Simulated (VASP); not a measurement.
Wanted: the native input for a VASP 6.6.1 run.

```yaml
Task: single point
Functional: PBE
Dispersion: D3(BJ)
Potentials_or_basis: VASP PAW PBE potentials, release 64 (Al, O, N, H)
Cutoff: 520 eV
k_mesh: 1 × 1 × 1
Occupations: gaussian, width 0.03 eV
Spin: no spin polarisation
Dipole_correction: no
Further_INCAR_settings: LREAL = Auto; ALGO = Normal; EDIFF = 1e-06; NBANDS = 186; NELMDL = -8
```

The structure of Al24H3NO36 lies in POSCAR:

```
Al24H3NO36
1.0
    9.5180000000      0.0000000000      0.0000000000
   -4.7590000000      8.2428300000      0.0000000000
    0.0000000000      0.0000000000     21.5063460000
Al O N H
24 36 1 3
Direct
    0.0000000000      0.0000000000      0.2169200198
    0.3351628742      0.1696138341      0.3050938081
   -0.0001797943      0.0002693250      0.3574099012
    0.3333329900      0.1666670306      0.1162449911
    0.1666670100      0.3333329694      0.1941759888
    0.1694425677      0.3349464929      0.3171681512
    0.0000000000      0.5000000000      0.2169200198
    0.3344487512      0.6648340436      0.3050921342
   -0.0002722698      0.4995514890      0.3574539813
    0.3333329900      0.6666670306      0.1162449911
    0.1666670100      0.8333329694      0.1941759888
    0.1666625668      0.8333270248      0.3177696016
    0.5000000000      0.0000000000      0.2169200198
    0.8333335771      0.1666703062      0.3059317468
    0.5004451926      0.0001738481      0.3574197588
    0.8333329900      0.1666670306      0.1162449911
    0.6666670100      0.3333329694      0.1941759888
    0.6650501871      0.3345023493      0.3171704761
    0.5000000000      0.5000000000      0.2169200198
    0.8303777434      0.6655424169      0.3050928782
    0.4999927570      0.4999953899      0.3771203625
    0.8333329900      0.6666670306      0.1162449911
    0.6666670100      0.8333329694      0.1941759888
    0.6654975587      0.8305500659      0.3171715456
    0.1531199832      0.0000000000      0.1552100017
    0.0000000005      0.1531199843      0.1552100017
    0.3468800163      0.3468800157      0.1552100017
    0.4951097594      0.1760560390      0.3594780350
    0.3277651615      0.3224029854      0.3573980908
    0.1809644320      0.0059536591      0.3587536907
    0.0102066014      0.3357645372      0.2589917413
    0.1643076932      0.1754693473      0.2583743887
    0.3207631619      0.4876914846      0.2566030045
    0.1531199832      0.5000000000      0.1552100017
    0.0000000005      0.6531199843      0.1552100017
    0.3468800163      0.8468800157      0.1552100017
    0.4946326125      0.6722267716      0.3573999042
    0.3249870734      0.8190287802      0.3587539696
    0.1809425232      0.5048863073      0.3594804064
    0.0111700499      0.8357607763      0.2587231229
    0.1642429086      0.6754244598      0.2587162412
    0.3245863464      0.9888255611      0.2587198216
    0.6531199832      0.0000000000      0.1552100017
    0.5000000005      0.1531199843      0.1552100017
    0.8468800163      0.3468800157      0.1552100017
    0.9965291507      0.1769292828      0.3589809259
    0.8230734157      0.3196072223      0.3589810189
    0.6803962520      0.0034701674      0.3589819489
    0.5123042157      0.3330709235      0.2566023071
    0.6642296051      0.1744283213      0.2589984370
    0.8245107415      0.4888277448      0.2583692274
    0.6531199832      0.5000000000      0.1552100017
    0.5000000005      0.6531199843      0.1552100017
    0.8468800163      0.8468800157      0.1552100017
    0.9940377441      0.6750021534      0.3587545741
    0.8239404851      0.8190492828      0.3594772910
    0.6775884233      0.5053626000      0.3574034845
    0.5111690310      0.8356938090      0.2583746676
    0.6669234406      0.6792354082      0.2566019351
    0.8255735534      0.9897991345      0.2589989485
    0.4997928915      0.4999156843      0.4695706560
    0.4033137714      0.5084913798      0.4857526704
    0.6047442658      0.5963078215      0.4858679852
    0.4911195555      0.3948680247      0.4858107463
```

These files were run (other wordings do the same):

INCAR

```
SYSTEM = Al24H3NO36
ALGO = Normal ; EDIFF = 1E-6
ENCUT = 520 ; GGA = PE
GGA_COMPAT = .False. ; ISIF = 2
ISMEAR = 0 ; IVDW = 12
LASPH = .True. ; LCHARG = .False.
LREAL = Auto ; LWAVE = .False.
NBANDS = 186 ; NELM = 120
NELMDL = -8 ; PREC = Accurate
SIGMA = 0.03
```

KPOINTS

```
k-points
0
Gamma
  1 1 1
  0 0 0
```

Potentials or basis: VASP PAW PBE potentials, release 64 (Al, O, N, H).

The run is started by

```bash
$ cat potpaw_PBE.64/Al/POTCAR potpaw_PBE.64/O/POTCAR potpaw_PBE.64/N/POTCAR potpaw_PBE.64/H/POTCAR > POTCAR
$ mpirun -np 1 vasp_gam > vasp.out
```

Results of the run:

- Largest force: 6.584 eV/Å
- Dispersion energy per atom: -0.155 eV

Caveat: the k points lie up to 0.76 Å⁻¹ apart; there is no dipole correction, which matters where the two faces differ.

It took 25 min on 1 thread of Oxide Virtual Turin-like Processor, with other jobs on the host, peak memory 1.5 GiB.
